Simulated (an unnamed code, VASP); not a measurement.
One calculation of V, two programs

The input INCAR:

```
ALGO = Normal
EDIFF = 1E-8
ENCUT = 520
GGA = PS
ISIF = 2
ISMEAR = -1
ISPIN = 2
LASPH = True
LCHARG = False
LEFG = True
LMAXMIX = 4
LORBIT = 11
LREAL = False
LWAVE = False
MAGMOM = 1.5
NBANDS = 16
NELM = 150
PREC = Accurate
SIGMA = 0.03
```

Contents of KPOINTS:

```
k-points
0
Gamma
  19 19 19
```

Contents of POSCAR:

```
V
1.0
   -1.5230201596      1.5230201596      1.5230201596
    1.5230201596     -1.5230201596      1.5230201596
    1.5230201596      1.5230201596     -1.5230201596
V
1
Direct
    0.0000000000      0.0000000000      0.0000000000
```

Input for the unnamed code:

```yaml
crystal:
  lattice:
    - [-1.5230201596, 1.5230201596, 1.5230201596]
    - [1.5230201596, -1.5230201596, 1.5230201596]
    - [1.5230201596, 1.5230201596, -1.5230201596]
  atoms:
    - { symbol: V, position: [0.0, 0.0, 0.0], spin: 1.5 }
magnetization:
  spin_polarized: true
kpoints:
  mp_grid: { grid: [19, 19, 19] }
scf:
  occupations: { method: fermi_dirac, width: 0.03 }
hamiltonian:
  xc: pbesol
  pseudopotentials: { kind: all_electron, datasets: crystal }
output:
  forces: true
  stress: true
  eigenvalues: true
  efg: { contact_densities: true }
```

Change from the starting cell: volume scaled by 1.02, crystal datasets.

Alike in both runs: task electric field gradients; functional PBEsol; k mesh 19 × 19 × 19; occupations fermi-dirac, width 0.03 eV; collinear spin.

```csv
,VASP,unnamed code
version,VASP 6.6.1,unnamed code
potentials or method,"VASP PAW PBE potentials, release 64 (V_sv), cutoff 520 eV","all-electron PAW with datasets made for the crystal, scalar-relativistic"
```

```csv
,VASP,unnamed code,unnamed code less VASP
pressure (GPa),-14.5,-14.7,-0.20
net moment per atom (μB),0.00,0.00,0.000
```

VASP's potentials were made for PBE, not for PBEsol. The unnamed code ran all-electron here, and VASP with PAW potentials. The unnamed code's warnings: seeded moment not kept.

Cost of the runs:

|  | unnamed code | VASP |
| --- | --- | --- |
| wall time | 22 s | not given |
| run on | 1 thread | 1 core |
| processor | Arm Neoverse V1 | Intel Xeon 6975P-C (Granite Rapids) |
| launch command | `dft run input.yaml --threads 1 --pin off --max-ram 3072MiB --backend cpu --events-out ev --progress --plain --runs-dir out` | `mpirun -np 1 vasp_std > vasp.out` |

Each run was timed once on a host shared with other jobs, which can slow it. A run may also have computed things that aren't shown. The unnamed code was a development build. These times show the scale of the cost.
